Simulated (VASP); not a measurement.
# GaSb (F-43m) in VASP: single point with PBE

Aim: the single point of GaSb with PBE.

All numbers are computed with VASP 6.6.1; they aren't measurements. Logs are shortened: lines on timing, memory, paths and dates and some standing lists are left out, and cuts for length are marked.

## Step 1: The cell of the first run

The structure is cubic, space group F-43m (No. 216). The conventional cell has a = 6.105 Å, b = 6.105 Å, c = 6.105 Å, α = 90.00°, β = 90.00°, γ = 90.00°. Ga (site symmetry -43m) has 4 Sb at 2.64 Å within 3.5 Å. Within 3.5 Å of Sb (site symmetry -43m) lie 4 Ga at 2.64 Å.

## Step 2: Single point, PBE

The input, INCAR:

```
PREC = Accurate ; ENCUT = 500
EDIFF = 1E-6 ; ISMEAR = 0
SIGMA = 0.02 ; LREAL = False
LASPH = True ; NELM = 120
ALGO = Normal ; ISIF = 2
LWAVE = False ; LCHARG = False
GGA = PE ; NBANDS = 16
GGA_COMPAT = False
```

The input, KPOINTS:

```
Automatic mesh
0
Gamma
  10 10 10
```

The input, POSCAR:

```
GaSb
1.0
    0.0000000000      3.0523182621      3.0523182621
    3.0523182621      0.0000000000      3.0523182621
    3.0523182621      3.0523182621      0.0000000000
Ga Sb
1 1
Direct
    0.0000000000      0.0000000000      0.0000000000
    0.2500000000      0.2500000000      0.2500000000
```

Potentials or basis: VASP PAW PBE potentials, release 64 (Ga_d, Sb).

Started as:

```
$ cat potpaw_PBE.64/Ga_d/POTCAR potpaw_PBE.64/Sb/POTCAR > POTCAR
$ mpirun -np 1 vasp_std > vasp.out
```

OUTCAR:

```text
PREC = Accurate
   ENCUT = 500
   EDIFF = 1E-6
   ISMEAR = 0
   LREAL = False
   LASPH = True
   NELM = 120
   ISIF = 2
   GGA = PE

 ion  position               nearest neighbor table
   1  0.000  0.000  0.000-   2 2.64   2 2.64   2 2.64   2 2.64
   2  0.250  0.250  0.250-   1 2.64   1 2.64   1 2.64   1 2.64

  LATTYP: Found a face centered cubic cell.
 ALAT       =     6.1046365242

  Lattice vectors:

 A1 = (   0.0000000000,   3.0523182621,   3.0523182621)
 A2 = (   3.0523182621,   0.0000000000,   3.0523182621)
 A3 = (   3.0523182621,   3.0523182621,   0.0000000000)

Analysis of symmetry for initial positions (statically):
=====================================================================
 Subroutine PRICEL returns:
 Original cell was already a primitive cell.

 Routine SETGRP: Setting up the symmetry group for a
 face centered cubic supercell.

 Subroutine GETGRP returns: Found 24 space group operations
 (whereof 24 operations were pure point group operations)
 out of a pool of 48 trial point group operations.

The static configuration has the point symmetry T_d .

Analysis of symmetry for dynamics (positions and initial velocities):
=====================================================================
 Subroutine PRICEL returns:
 Original cell was already a primitive cell.

 Routine SETGRP: Setting up the symmetry group for a
 face centered cubic supercell.

 Subroutine GETGRP returns: Found 24 space group operations
 (whereof 24 operations were pure point group operations)
 out of a pool of 48 trial point group operations.

The dynamic configuration has the point symmetry T_d .

 Subroutine INISYM returns: Found 24 space group operations
 (whereof 24 operations are pure point group operations),
 and found     1 'primitive' translations

----------------------------------------------------------------------------------------

                                     Primitive cell

  volume of cell :      56.8747

  direct lattice vectors                    reciprocal lattice vectors
     0.000000000  3.052318262  3.052318262    -0.163809917  0.163809917  0.163809917
     3.052318262  0.000000000  3.052318262     0.163809917 -0.163809917  0.163809917
     3.052318262  3.052318262  0.000000000     0.163809917  0.163809917 -0.163809917

  length of vectors
     4.316629883  4.316629883  4.316629883     0.283727098  0.283727098  0.283727098

  position of ions in fractional coordinates (direct lattice)
     0.000000000  0.000000000  0.000000000
     0.250000000  0.250000000  0.250000000

  ion indices of the primitive-cell ions
   primitive index   ion index
                 1           1
                 2           2

----------------------------------------------------------------------------------------

 KPOINTS: Automatic mesh

Automatic generation of k-mesh.
 Grid dimensions read from file:
 generate k-points for:   10   10   10

 Generating k-lattice:

  Cartesian coordinates                     Fractional coordinates (reciprocal lattice)
    -0.016380992  0.016380992  0.016380992     0.100000000  0.000000000  0.000000000
     0.016380992 -0.016380992  0.016380992     0.000000000  0.100000000  0.000000000
     0.016380992  0.016380992 -0.016380992     0.000000000  0.000000000  0.100000000

  Length of vectors
     0.028372710  0.028372710  0.028372710

  Shift w.r.t. Gamma in fractional coordinates (k-lattice)
     0.000000000  0.000000000  0.000000000

 Subroutine IBZKPT returns following result:
 ===========================================

 Found     47 irreducible k-points:

 Following reciprocal coordinates:
            Coordinates               Weight
  0.000000  0.000000  0.000000      1.000000
  0.100000  0.000000  0.000000      8.000000
  0.200000  0.000000  0.000000      8.000000
  0.300000  0.000000  0.000000      8.000000
  0.400000  0.000000  0.000000      8.000000
  0.500000  0.000000  0.000000      4.000000
[... 16 lines left out ...]
  0.300000  0.300000  0.000000      6.000000
  0.400000  0.300000  0.000000     24.000000
 [... further k-points ...]
   k-points           NKPTS =     47   k-points in BZ     NKDIM =     47   number of bands    NBANDS=     16
   number of dos      NEDOS =    301   number of ions     NIONS =      2
   total plane-waves  NPLWV =  32768
   dimension x,y,z NGX =    32 NGY =   32 NGZ =   32
   dimension x,y,z NGXF=    64 NGYF=   64 NGZF=   64
   ions per type =               1   1
   NGX,Y,Z   is equivalent  to a cutoff of  12.32, 12.32, 12.32 a.u.
   NGXF,Y,Z  is equivalent  to a cutoff of  24.65, 24.65, 24.65 a.u.
 SYSTEM =  unknown system
   PREC   = accura    normal or accurate (medium, high low for compatibility)
   ISTART =      0    job   : 0-new  1-cont  2-samecut
   ICHARG =      2    charge: 1-file 2-atom 10-const
   ISPIN  =      1    spin polarized calculation?
   LNONCOLLINEAR =      F non collinear calculations
   LSORBIT =      F    spin-orbit coupling
   LASPH  =      T    aspherical Exc in radial PAW
   ENCUT  =  500.0 eV  36.75 Ry    6.06 a.u.   7.87  7.87  7.87*2*pi/ulx,y,z
   NELM   =    120;   NELMIN=  2; NELMDL= -5     # of ELM steps
   EDIFF  = 0.1E-05   stopping-criterion for ELM
   LREAL  =      F    real-space projection
   EDIFFG = 0.1E-04   stopping-criterion for IOM
   NSW    =      0    number of steps for IOM
   IBRION =     -1    ionic relax: 0-MD 1-quasi-New 2-CG
   NFREE  =      0    steps in history (QN), initial steepest desc. (CG)
   ISIF   =      2    stress and relaxation
   ISYM   =      2    0-nonsym 1-usesym 2-fastsym
   POTIM  = 0.5000    time-step for ionic-motion
   TEBEG  =    0.0;   TEEND  =   0.0 temperature during run
   PSTRESS=    0.0 pullay stress
   NELECT =      18.0000    total number of electrons
   NUPDOWN=      -1.0000    fix difference up-down
   EMIN   =  10.00;   EMAX   =-10.00  energy-range for DOS
   EFERMI =   0.00;   METHOD = LEGACY
   ISMEAR =     0;   SIGMA  =   0.02  broadening in eV -4-tet -1-fermi 0-gaus
   EFERMI_NEDOS =   21; number of points for ismear=-14 and -15
   IALGO  =     38    algorithm
   IMIX   =      4    mixing-type and parameters
     AMIX     =   0.40;   BMIX     =  1.00
     AMIX_MAG =   1.60;   BMIX_MAG =  1.00
  volume/ion in A,a.u.               =      28.44       191.90
  Fermi-wavevector in a.u.,A,eV,Ry     =   1.115645  2.108263 16.934665  1.244663
  Thomas-Fermi vector in A             =   2.252251
   LORBIT       =      0    0 simple, 1 ext, 2 COOP (PROOUT), +10 PAW based schemes
   GGA     = PE    functional components
   LHFCALC =     F    Hartree Fock is set to
   AEXX    =    0.0000 exact exchange contribution
   IVDW    =     0    specifies the selected vdW correction
   LEPSILON=     F    determine dielectric tensor
   LRPA    =     F    only Hartree local field effects (RPA)
 non-spin polarized calculation
 Gauss-broadening in eV      SIGMA  =   0.02
  energy-cutoff  :      500.00
  volume of cell :       56.87
 maximum number of plane-waves:      1459
   NGX = 15   NGY = 15   NGZ = 15

 number of electron      17.9999985 magnetization

 Free energy of the ion-electron system (eV)
  ---------------------------------------------------
  ext. energy  EPLUGINS =         0.00000000
  ---------------------------------------------------
  free energy    TOTEN  =        -7.34510099 eV

  energy without entropy =       -7.34510048  energy(sigma->0) =       -7.34510073

 E-fermi :   4.9809     XC(G=0):  -9.1181

 val. band max:        4.9368973972   @ k =   0.0000   0.0000   0.0000
 cond. band min:       5.0199947556   @ k =   0.0000   0.0000   0.0000
 fundamental gap:      0.0830973584
 Fermi energy:         4.9808543075

 k-point     1 :       0.0000    0.0000    0.0000
  band No.  band energies     occupation
      1     -10.1107      2.00000
      2     -10.1107      2.00000
      3     -10.1107      2.00000
      4     -10.0600      2.00000
      5     -10.0600      2.00000
      6      -6.5853      2.00000
[... 8 lines left out ...]
     15      13.5416      0.00000
     16      13.5416      0.00000

 k-point     2 :       0.1000    0.0000    0.0000
  band No.  band energies     occupation
      1     -10.1135      2.00000
      2     -10.1095      2.00000
      3     -10.1095      2.00000
      4     -10.0601      2.00000
      5     -10.0601      2.00000
      6      -6.4817      2.00000
[... 8 lines left out ...]
     15      12.9011      0.00000
     16      12.9011      0.00000

 k-point     3 :       0.2000    0.0000    0.0000
  band No.  band energies     occupation
      1     -10.1207      2.00000
      2     -10.1064      2.00000
      3     -10.1064      2.00000
      4     -10.0604      2.00000
      5     -10.0604      2.00000
      6      -6.1800      2.00000
[... 8 lines left out ...]
     15      12.4733      0.00000
     16      12.4733      0.00000

 k-point     4 :       0.3000    0.0000    0.0000
  band No.  band energies     occupation
      1     -10.1295      2.00000
      2     -10.1030      2.00000
      3     -10.1030      2.00000
      4     -10.0603      2.00000
      5     -10.0603      2.00000
      6      -5.7175      2.00000
[... 8 lines left out ...]
     15      12.7801      0.00000
     16      12.7801      0.00000

 k-point     5 :       0.4000    0.0000    0.0000
  band No.  band energies     occupation
      1     -10.1365      2.00000
      2     -10.1006      2.00000
      3     -10.1006      2.00000
      4     -10.0599      2.00000
      5     -10.0599      2.00000
      6      -5.2060      2.00000
[... 8 lines left out ...]
     15      13.7896      0.00000
     16      13.7896      0.00000

 k-point     6 :       0.5000    0.0000    0.0000
  band No.  band energies     occupation
      1     -10.1391      2.00000
      2     -10.0997      2.00000
      3     -10.0997      2.00000
      4     -10.0597      2.00000
      5     -10.0597      2.00000
      6      -4.9441      2.00000
[... 8 lines left out ...]
     15      14.8529      0.00000
     16      14.8529      0.00000

 k-point     7 :       0.1000    0.1000    0.0000
  band No.  band energies     occupation
      1     -10.1157      2.00000
      2     -10.1084      2.00000
      3     -10.1084      2.00000
      4     -10.0609      2.00000
      5     -10.0596      2.00000
      6      -6.4469      2.00000
[... 8 lines left out ...]
     15      12.0930      0.00000
     16      13.6700      0.00000

 k-point     8 :       0.2000    0.1000    0.0000
  band No.  band energies     occupation
      1     -10.1218      2.00000
      2     -10.1058      2.00000
      3     -10.1053      2.00000
      4     -10.0618      2.00000
      5     -10.0593      2.00000
      6      -6.2101      2.00000
[... 8 lines left out ...]
     15      12.4383      0.00000
     16      13.3556      0.00000

 k-point     9 :       0.3000    0.1000    0.0000
  band No.  band energies     occupation
      1     -10.1295      2.00000
      2     -10.1029      2.00000
      3     -10.1018      2.00000
      4     -10.0622      2.00000
      5     -10.0591      2.00000
      6      -5.7965      2.00000
[... 8 lines left out ...]
     15      12.9062      0.00000
     16      13.4492      0.00000
[... 172 lines left out ...]
 k-point    19 :       0.5000    0.2000    0.0000
  band No.  band energies     occupation
      1     -10.1437      2.00000
      2     -10.0963      2.00000
      3     -10.0945      2.00000
      4     -10.0640      2.00000
      5     -10.0588      2.00000
      6      -4.7487      2.00000
[... 8 lines left out ...]
     15      14.9290      0.00000
     16      14.9380      0.00000

 k-point    20 :      -0.4000    0.2000    0.0000
  band No.  band energies     occupation
      1     -10.1431      2.00000
      2     -10.0966      2.00000
      3     -10.0953      2.00000
      4     -10.0623      2.00000
      5     -10.0601      2.00000
      6      -4.6722      2.00000
[... 8 lines left out ...]
     15      13.3960      0.00000
     16      14.5018      0.00000

 k-point    21 :      -0.3000    0.2000    0.0000
  band No.  band energies     occupation
      1     -10.1392      2.00000
      2     -10.0979      2.00000
      3     -10.0977      2.00000
      4     -10.0615      2.00000
      5     -10.0608      2.00000
      6      -5.0558      2.00000
[... 8 lines left out ...]
     15      13.4193      0.00000
     16      15.0114      0.00000

 k-point    22 :      -0.2000    0.2000    0.0000
  band No.  band energies     occupation
      1     -10.1329      2.00000
      2     -10.1016      2.00000
      3     -10.0999      2.00000
      4     -10.0619      2.00000
      5     -10.0599      2.00000
      6      -5.5533      2.00000
[... 8 lines left out ...]
     15      13.8021      0.00000
     16      14.2956      0.00000

 k-point    23 :       0.3000    0.3000    0.0000
  band No.  band energies     occupation
      1     -10.1422      2.00000
      2     -10.0944      2.00000
      3     -10.0944      2.00000
      4     -10.0675      2.00000
      5     -10.0572      2.00000
      6      -5.3941      2.00000
[... 8 lines left out ...]
     15      14.6978      0.00000
     16      15.0041      0.00000

 k-point    24 :       0.4000    0.3000    0.0000
  band No.  band energies     occupation
      1     -10.1474      2.00000
      2     -10.0918      2.00000
      3     -10.0913      2.00000
      4     -10.0686      2.00000
      5     -10.0569      2.00000
      6      -4.9626      2.00000
[... 8 lines left out ...]
     15      15.2851      0.00000
     16      15.4431      0.00000

 [... further k-points ...]

------------------------ aborting loop because EDIFF is reached ----------------------------------------

  FORCE on cell =-STRESS in cart. coord.  units (eV):
  Direction    XX          YY          ZZ          XY          YZ          ZX
  --------------------------------------------------------------------------------------
  -------------------------------------------------------------------------------------
  Total        0.9745078      0.9745078      0.9745078      0.0000000      0.0000000      0.0000000
  in kB       27.4521562     27.4521562     27.4521562      0.0000000      0.0000000      0.0000000
  external PRESSURE =      27.4521562 kB  Pullay stress =       0.0000000 kB

 VOLUME and BASIS-vectors are now :
 -----------------------------------------------------------------------------
  energy-cutoff  :      500.00
  volume of cell :       56.87
      direct lattice vectors                 reciprocal lattice vectors
     0.000000000  3.052318262  3.052318262    -0.163809917  0.163809917  0.163809917
     3.052318262  0.000000000  3.052318262     0.163809917 -0.163809917  0.163809917
     3.052318262  3.052318262  0.000000000     0.163809917  0.163809917 -0.163809917

 POSITION                                       TOTAL-FORCE (eV/Angst)
 -----------------------------------------------------------------------------------
      0.00000      0.00000      0.00000        -0.000000     -0.000000     -0.000000
      1.52616      1.52616      1.52616         0.000000      0.000000      0.000000
 -----------------------------------------------------------------------------------
    total drift:                                0.000000      0.000000      0.000000

  FREE ENERGIE OF THE ION-ELECTRON SYSTEM (eV)
  ---------------------------------------------------
  free  energy   TOTEN  =        -7.3451009925 eV

  energy  without entropy=       -7.3451004773  energy(sigma->0) =       -7.34510073
```

It took 29 s on 1 thread of Intel Xeon 8481C, shared host; peak memory 0.2 GiB.

What came out:

| Quantity | Value |
| --- | --- |
| Free energy | -7.3451 eV |
| Pressure | 2.7 GPa |
| Band gap on the k mesh | 0.08 eV |

Caveat: semilocal functionals underestimate gaps, and a narrow one can read as zero; spin-orbit coupling is left out, which moves the levels of the heavy elements.
